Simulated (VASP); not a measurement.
Runs of VASP 6.6.1 on Ag. The structure is that of space group Pm-3m (No. 221), or close to it. The cells are those of the table. This isn't the form of Ag at room conditions, which is fcc.

```csv
task,cell,gap on the mesh (eV),pressure (GPa)
relaxation of cell and atoms,"relaxed to 20 GPa from a = 2.660 Å, 1 atom",none,20.1
relaxation of cell and atoms,"relaxed from a = 2.660 Å, 1 atom",none,0.0
single point,"a = 2.685 Å, 1 atom",none,(a)
relaxation of cell and atoms,"relaxed to 40 GPa from a = 2.660 Å, 1 atom",none,40.2
single point,"a = 2.432 Å, 1 atom",none,59.2
single point,"a = 2.555 Å, 1 atom",none,19.6
```

Alike in all rows: level PBEsol; potentials or basis VASP PAW PBE potentials, release 64 (Ag); no spin polarisation; k mesh 15 × 15 × 15; cutoff (eV) 500; smearing fermi-dirac 0.05 eV.

Task: Fill in the values left out.

Result: (a) -0.2.

Caveats: the PAW data sets were made with another functional, which shifts forces and pressure a little; the cell is relaxed towards a set pressure, so the run minimises the enthalpy, not the energy (at least some runs); the cell stands under pressure (at least some runs).

A k mesh can miss the band edges, and the runs leave out spin-orbit coupling on Ag.

A gap of «none» marks levels without a gap at the run's occupations.

Wall time of the runs: PBEsol single point (3 runs), 9 to 14 s each; PBEsol cell relaxation (3 runs), 22 to 42 s each. They ran on one MPI rank of Intel Xeon (Emerald Rapids) or Intel Xeon 8481C. Launch command: `mpirun -np 1 vasp_std > vasp.out`. Each time covers all that its run computed. The hosts were shared with other jobs.
